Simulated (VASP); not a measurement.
# Zn2BF (Fd-3m) in VASP: further runs

Zn2BF is run at these levels: PBE; tasks: single point, relaxation of cell and atoms.

Everything below comes from runs of VASP 6.6.1. Logs are shortened: lines on timing, memory, paths and dates and some standing lists are left out, and cuts for length are marked.

**1. The cell of the first run**

It takes space group Fd-3m (No. 227, cubic). The conventional cell has a = 9.378 Å, b = 9.378 Å, c = 9.378 Å, α = 90.00°, β = 90.00°, γ = 90.00°. Zn (site symmetry -3m) has 2 F at 2.03 Å within 2.7 Å. B (site symmetry -43m) has 12 Zn at 3.89 Å and 10 F at 4.06 to 4.69 Å and 4 B at 4.06 Å within 5.1 Å. Within 2.7 Å of F (site symmetry -43m) lie 4 Zn at 2.03 Å.

The cell was generated, and may not be a known phase.

**2. Single point, PBE**

The input, INCAR:

```
ALGO     = Normal         # electronic algorithm
EDIFF    = 1E-6           # SCF threshold, eV
ENCUT    = 600            # plane-wave cutoff, eV
GGA      = PE             # functional
GGA_COMPAT= F            
ISIF     = 2              # what is computed and relaxed
ISMEAR   = 0              # smearing method
LASPH    = T              # aspherical terms in the spheres
LCHARG   = T              # write CHGCAR
LELF     = T              # ELF
LREAL    = F              # projectors in reciprocal space
LVHAR    = T            
LWAVE    = F              # write WAVECAR
NBANDS   = 44             # bands
NELM     = 120            # most SCF steps
PREC     = Accurate       # precision mode
SIGMA    = 0.15           # smearing width, eV
```

The input, KPOINTS:

```
k-points
0
Gamma
  3 3 3
```

The input, POSCAR:

```
Zn2BF
1.0
    0.0000000000      4.6888488260      4.6888488260
    4.6888488260      0.0000000000      4.6888488260
    4.6888488260      4.6888488260      0.0000000000
Zn B F
4 2 2
Direct
    0.6250000000      0.6250000000      0.6250000000
    0.6250000000      0.6250000000      0.1250000000
    0.6250000000      0.1250000000      0.6250000000
    0.1250000000      0.6250000000      0.6250000000
    0.0000000000      0.0000000000      0.0000000000
    0.2500000000      0.2500000000      0.2500000000
    0.7500000000      0.7500000000      0.7500000000
    0.5000000000      0.5000000000      0.5000000000
```

Potentials or basis: VASP PAW PBE potentials, release 64 (Zn, B, F).

Run with:

```console
cat potpaw_PBE.64/Zn/POTCAR potpaw_PBE.64/B/POTCAR potpaw_PBE.64/F/POTCAR > POTCAR
mpirun -np 1 vasp_std > vasp.out
```

OUTCAR:

```text
EDIFF = 1E-6
   ENCUT = 600
   GGA = PE
   ISIF = 2
   ISMEAR = 0
   LASPH = T
   LREAL = F
   NELM = 120
   PREC = Accurate

 ion  position               nearest neighbor table
   1  0.625  0.625  0.625-   7 2.03   8 2.03
   2  0.625  0.625  0.125-   7 2.03   8 2.03
   3  0.625  0.125  0.625-   7 2.03   8 2.03
   4  0.125  0.625  0.625-   7 2.03   8 2.03
   5  0.000  0.000  0.000-
   6  0.250  0.250  0.250-
   7  0.750  0.750  0.750-   2 2.03   3 2.03   4 2.03   1 2.03
   8  0.500  0.500  0.500-   2 2.03   3 2.03   4 2.03   1 2.03

  LATTYP: Found a face centered cubic cell.
 ALAT       =     9.3776976520

  Lattice vectors:

 A1 = (   0.0000000000,   4.6888488260,   4.6888488260)
 A2 = (   4.6888488260,   0.0000000000,   4.6888488260)
 A3 = (   4.6888488260,   4.6888488260,   0.0000000000)

Analysis of symmetry for initial positions (statically):
=====================================================================
 Subroutine PRICEL returns:
 Original cell was already a primitive cell.

 Routine SETGRP: Setting up the symmetry group for a
 face centered cubic supercell.

 Subroutine GETGRP returns: Found 48 space group operations
 (whereof 24 operations were pure point group operations)
 out of a pool of 48 trial point group operations.

The static configuration has the point symmetry T_d .
 The point group associated with its full space group is O_h .

Analysis of symmetry for dynamics (positions and initial velocities):
=====================================================================
 Subroutine PRICEL returns:
 Original cell was already a primitive cell.

 Routine SETGRP: Setting up the symmetry group for a
 face centered cubic supercell.

 Subroutine GETGRP returns: Found 48 space group operations
 (whereof 24 operations were pure point group operations)
 out of a pool of 48 trial point group operations.

The dynamic configuration has the point symmetry T_d .
 The point group associated with its full space group is O_h .

 Subroutine INISYM returns: Found 48 space group operations
 (whereof 24 operations are pure point group operations),
 and found     1 'primitive' translations

----------------------------------------------------------------------------------------

                                     Primitive cell

  volume of cell :     206.1715

  direct lattice vectors                    reciprocal lattice vectors
     0.000000000  4.688848826  4.688848826    -0.106635982  0.106635982  0.106635982
     4.688848826  0.000000000  4.688848826     0.106635982 -0.106635982  0.106635982
     4.688848826  4.688848826  0.000000000     0.106635982  0.106635982 -0.106635982

  length of vectors
     6.631033602  6.631033602  6.631033602     0.184698939  0.184698939  0.184698939

  position of ions in fractional coordinates (direct lattice)
     0.625000000  0.625000000  0.625000000
     0.625000000  0.625000000  0.125000000
     0.625000000  0.125000000  0.625000000
     0.125000000  0.625000000  0.625000000
     0.000000000  0.000000000  0.000000000
     0.250000000  0.250000000  0.250000000
     0.750000000  0.750000000  0.750000000
     0.500000000  0.500000000  0.500000000

  ion indices of the primitive-cell ions
   primitive index   ion index
                 1           1
                 2           2
                 3           3
                 4           4
                 5           5
                 6           6
                 7           7
                 8           8

----------------------------------------------------------------------------------------

 KPOINTS: k-points

Automatic generation of k-mesh.
 Grid dimensions read from file:
 generate k-points for:    3    3    3

 Generating k-lattice:

  Cartesian coordinates                     Fractional coordinates (reciprocal lattice)
    -0.035545327  0.035545327  0.035545327     0.333333333  0.000000000  0.000000000
     0.035545327 -0.035545327  0.035545327     0.000000000  0.333333333  0.000000000
     0.035545327  0.035545327 -0.035545327     0.000000000  0.000000000  0.333333333

  Length of vectors
     0.061566313  0.061566313  0.061566313

  Shift w.r.t. Gamma in fractional coordinates (k-lattice)
     0.000000000  0.000000000  0.000000000

 Subroutine IBZKPT returns following result:
 ===========================================

 Found      4 irreducible k-points:

 Following reciprocal coordinates:
            Coordinates               Weight
  0.000000  0.000000  0.000000      1.000000
  0.333333  0.000000  0.000000      8.000000
  0.333333  0.333333  0.000000      6.000000
 -0.333333  0.333333  0.000000     12.000000
   k-points           NKPTS =      4   k-points in BZ     NKDIM =      4   number of bands    NBANDS=     44
   number of dos      NEDOS =    301   number of ions     NIONS =      8
   total plane-waves  NPLWV = 157464
   dimension x,y,z NGX =    54 NGY =   54 NGZ =   54
   dimension x,y,z NGXF=   108 NGYF=  108 NGZF=  108
   ions per type =               4   2   2
   NGX,Y,Z   is equivalent  to a cutoff of  13.54, 13.54, 13.54 a.u.
   NGXF,Y,Z  is equivalent  to a cutoff of  27.08, 27.08, 27.08 a.u.
 SYSTEM =  unknown system
   PREC   = accura    normal or accurate (medium, high low for compatibility)
   ISTART =      0    job   : 0-new  1-cont  2-samecut
   ICHARG =      2    charge: 1-file 2-atom 10-const
   ISPIN  =      1    spin polarized calculation?
   LNONCOLLINEAR =      F non collinear calculations
   LSORBIT =      F    spin-orbit coupling
   LASPH  =      T    aspherical Exc in radial PAW
   ENCUT  =  600.0 eV  44.10 Ry    6.64 a.u.  13.24 13.24 13.24*2*pi/ulx,y,z
   NELM   =    120;   NELMIN=  2; NELMDL= -5     # of ELM steps
   EDIFF  = 0.1E-05   stopping-criterion for ELM
   LREAL  =      F    real-space projection
   EDIFFG = 0.1E-04   stopping-criterion for IOM
   NSW    =      0    number of steps for IOM
   IBRION =     -1    ionic relax: 0-MD 1-quasi-New 2-CG
   NFREE  =      0    steps in history (QN), initial steepest desc. (CG)
   ISIF   =      2    stress and relaxation
   ISYM   =      2    0-nonsym 1-usesym 2-fastsym
   POTIM  = 0.5000    time-step for ionic-motion
   TEBEG  =    0.0;   TEEND  =   0.0 temperature during run
   PSTRESS=    0.0 pullay stress
   NELECT =      68.0000    total number of electrons
   NUPDOWN=      -1.0000    fix difference up-down
   EMIN   =  10.00;   EMAX   =-10.00  energy-range for DOS
   EFERMI =   0.00;   METHOD = LEGACY
   ISMEAR =     0;   SIGMA  =   0.15  broadening in eV -4-tet -1-fermi 0-gaus
   EFERMI_NEDOS =   21; number of points for ismear=-14 and -15
   IALGO  =     38    algorithm
   IMIX   =      4    mixing-type and parameters
     AMIX     =   0.40;   BMIX     =  1.00
     AMIX_MAG =   1.60;   BMIX_MAG =  1.00
  volume/ion in A,a.u.               =      25.77       173.91
  Fermi-wavevector in a.u.,A,eV,Ry     =   1.131101  2.137472 17.407165  1.279391
  Thomas-Fermi vector in A             =   2.267800
   LORBIT       =      0    0 simple, 1 ext, 2 COOP (PROOUT), +10 PAW based schemes
   GGA     = PE    functional components
   LHFCALC =     F    Hartree Fock is set to
   AEXX    =    0.0000 exact exchange contribution
   IVDW    =     0    specifies the selected vdW correction
   LEPSILON=     F    determine dielectric tensor
   LRPA    =     F    only Hartree local field effects (RPA)
 non-spin polarized calculation
 Gauss-broadening in eV      SIGMA  =   0.15
  energy-cutoff  :      600.00
  volume of cell :      206.17
 maximum number of plane-waves:      6895
 NGX is ok and might be reduce to    54

 number of electron      68.0000009 magnetization

 Free energy of the ion-electron system (eV)
  ---------------------------------------------------
  ext. energy  EPLUGINS =         0.00000000
  ---------------------------------------------------
  free energy    TOTEN  =       -11.70819525 eV

  energy without entropy =      -11.67996234  energy(sigma->0) =      -11.69407879

 E-fermi :  -0.1177     XC(G=0):  -7.8523

 val. band max:       -0.2390014644   @ k =   0.0000   0.0000   0.0000
 cond. band min:      -0.0114257638   @ k =   0.0000   0.0000   0.0000
 fundamental gap:      0.2275757006
 Fermi energy:        -0.1177047382

 k-point     1 :       0.0000    0.0000    0.0000
  band No.  band energies     occupation
      1     -26.5856      2.00000
      2     -26.4646      2.00000
      3      -9.7892      2.00000
      4      -9.7892      2.00000
      5      -9.7892      2.00000
      6      -8.3208      2.00000
[... 36 lines left out ...]
     43       3.5293      0.00000
     44       3.5293      0.00000

 k-point     2 :       0.3333    0.0000    0.0000
  band No.  band energies     occupation
      1     -26.5654      2.00000
      2     -26.4854      2.00000
      3      -9.7367      2.00000
      4      -9.7367      2.00000
      5      -9.5514      2.00000
      6      -8.8720      2.00000
[... 36 lines left out ...]
     43       2.9318      0.00000
     44       3.5029      0.00000

 k-point     3 :       0.3333    0.3333    0.0000
  band No.  band energies     occupation
      1     -26.5557      2.00000
      2     -26.4952      2.00000
      3      -9.6851      2.00000
      4      -9.6851      2.00000
      5      -9.5361      2.00000
      6      -8.8816      2.00000
[... 36 lines left out ...]
     43       2.9768      0.00000
     44       3.8233      0.00000

 k-point     4 :      -0.3333    0.3333    0.0000
  band No.  band energies     occupation
      1     -26.5406      2.00000
      2     -26.5104      2.00000
      3      -9.6793      2.00000
      4      -9.6411      2.00000
      5      -9.3371      2.00000
      6      -9.1332      2.00000
[... 36 lines left out ...]
     43       3.3074      0.00000
     44       3.7796      0.00000

------------------------ aborting loop because EDIFF is reached ----------------------------------------

  FORCE on cell =-STRESS in cart. coord.  units (eV):
  Direction    XX          YY          ZZ          XY          YZ          ZX
  --------------------------------------------------------------------------------------
  -------------------------------------------------------------------------------------
  Total        0.5310178      0.5310178      0.5310178      0.0000000      0.0000000      0.0000000
  in kB        4.1265867      4.1265867      4.1265867      0.0000000      0.0000000      0.0000000
  external PRESSURE =       4.1265867 kB  Pullay stress =       0.0000000 kB

 VOLUME and BASIS-vectors are now :
 -----------------------------------------------------------------------------
  energy-cutoff  :      600.00
  volume of cell :      206.17
      direct lattice vectors                 reciprocal lattice vectors
     0.000000000  4.688848826  4.688848826    -0.106635982  0.106635982  0.106635982
     4.688848826  0.000000000  4.688848826     0.106635982 -0.106635982  0.106635982
     4.688848826  4.688848826  0.000000000     0.106635982  0.106635982 -0.106635982

 POSITION                                       TOTAL-FORCE (eV/Angst)
 -----------------------------------------------------------------------------------
      5.86106      5.86106      5.86106         0.000000      0.000000      0.000000
      3.51664      3.51664      5.86106         0.000000      0.000000      0.000000
      3.51664      5.86106      3.51664         0.000000      0.000000      0.000000
      5.86106      3.51664      3.51664         0.000000      0.000000      0.000000
      0.00000      0.00000      0.00000         0.000000      0.000000      0.000000
      2.34442      2.34442      2.34442        -0.000000     -0.000000     -0.000000
      7.03327      7.03327      7.03327        -0.000000     -0.000000     -0.000000
      4.68885      4.68885      4.68885         0.000000      0.000000      0.000000
 -----------------------------------------------------------------------------------
    total drift:                                0.000000      0.000000      0.000000

  FREE ENERGIE OF THE ION-ELECTRON SYSTEM (eV)
  ---------------------------------------------------
  free  energy   TOTEN  =       -11.7081952484 eV

  energy  without entropy=      -11.6799623401  energy(sigma->0) =      -11.69407879
```

Run time: 59 s. Hardware: 1 thread of Intel Xeon 8481C, shared host; peak memory 0.41 GiB.

Results:

- Free energy: -11.7082 eV
- Pressure: 0.4 GPa
- Band gap on the k mesh: 0.23 eV

Levels at points of the mesh, in eV from the valence-band top:
```
           k point  band 32  band 33  band 34  band 35  band 36  band 37
(0.00, 0.00, 0.00)     0.00     0.00     0.00     0.23     0.23     0.23
```

Caveat: an odd mesh through Γ misses points on the zone boundary, where band edges can lie.

**3. Relaxation of cell and atoms, PBE**

This run uses another cell than the first one, of 12.43 Å³/atom.

The input, INCAR:

```
ALGO     = Normal         # electronic algorithm
EDIFF    = 1E-7           # SCF threshold, eV
EDIFFG   = -0.08          # ionic threshold
ENCUT    = 600            # plane-wave cutoff, eV
GGA      = PE             # functional
GGA_COMPAT= False        
IBRION   = 2              # ionic algorithm
ISIF     = 3              # what is computed and relaxed
ISMEAR   = 0              # smearing method
LASPH    = True           # aspherical terms in the spheres
LCHARG   = False          # write CHGCAR
LREAL    = False          # projectors in reciprocal space
LWAVE    = False          # write WAVECAR
NELM     = 120            # most SCF steps
NELMIN   = 4            
NSW      = 36             # ionic steps
PREC     = Accurate       # precision mode
SIGMA    = 0.15           # smearing width, eV
```

KPOINTS is that of step 2.

POSCAR, as its differences from that of step 2:

```diff
@@ -2,5 +2,5 @@
 1.0
-    0.0000000000      4.6888488260      4.6888488260
-    4.6888488260      0.0000000000      4.6888488260
-    4.6888488260      4.6888488260      0.0000000000
+    0.0000000000      3.6768389200      3.6768389200
+    3.6768389200      0.0000000000      3.6768389200
+    3.6768389200      3.6768389200      0.0000000000
 Zn B F
```

Potentials or basis: VASP PAW PBE potentials, release 64 (Zn, B, F).

Run with:

```console
cat potpaw_PBE.64/Zn/POTCAR potpaw_PBE.64/B/POTCAR potpaw_PBE.64/F/POTCAR > POTCAR
mpirun -np 1 vasp_std > vasp.out
```

It took 1.8 min on 1 thread of Intel Xeon 8481C, shared host; peak memory 0.27 GiB.

The run converged. Its results:

```
Free energy                           : -11.0831 eV
Relaxed volume                        : 23.76 Å³/atom
Relaxed cell                          : a = 6.454 Å, b = 6.454 Å, c = 6.454 Å, α = 60.00°, β = 60.00°, γ = 60.00°
Space group after relaxing (to 0.1 Å) : Fd-3m (No. 227)
Energy gained by relaxing             : 1713.4 meV/atom
Ionic steps                           : 4
Pressure after relaxing               : -0.1 GPa
Band gap on the k mesh                : 0.13 eV
```

Step by step:
```tsv
step	energy change (eV)	largest force (eV/Å)	pressure (GPa)	volume (Å³)
1	0.0000	0.0000	84.02	99.42
2	-12.9443	0.0000	-6.16	225.75
3	-13.6222	0.0000	2.65	178.84
4	-13.7070	0.0000	-0.12	190.10
```

Final structure:
```
Zn B F
1.0
     0.00000    4.56371    4.56371
     4.56371    0.00000    4.56371
     4.56371    4.56371    0.00000
Zn B F
4 2 2
Direct
  0.62500 0.62500 0.62500
  0.62500 0.62500 0.12500
  0.62500 0.12500 0.62500
  0.12500 0.62500 0.62500
  0.00000 0.00000 0.00000
  0.25000 0.25000 0.25000
  0.75000 0.75000 0.75000
  0.50000 0.50000 0.50000
```

Levels at points of the mesh, in eV from the valence-band top:
```
           k point  band 30  band 31  band 32  band 33  band 34  band 35  band 36  band 37  band 38  band 39
(0.00, 0.00, 0.00)    -4.37    -2.44     0.00     0.00     0.00     0.13     0.13     0.13     1.27     1.27
```

Caveat: the k points lie up to 0.40 Å⁻¹ apart in the final cell; the volume moved by over 15 % at a fixed basis, so the end points are rough; an odd mesh through Γ misses points on the zone boundary, where band edges can lie.
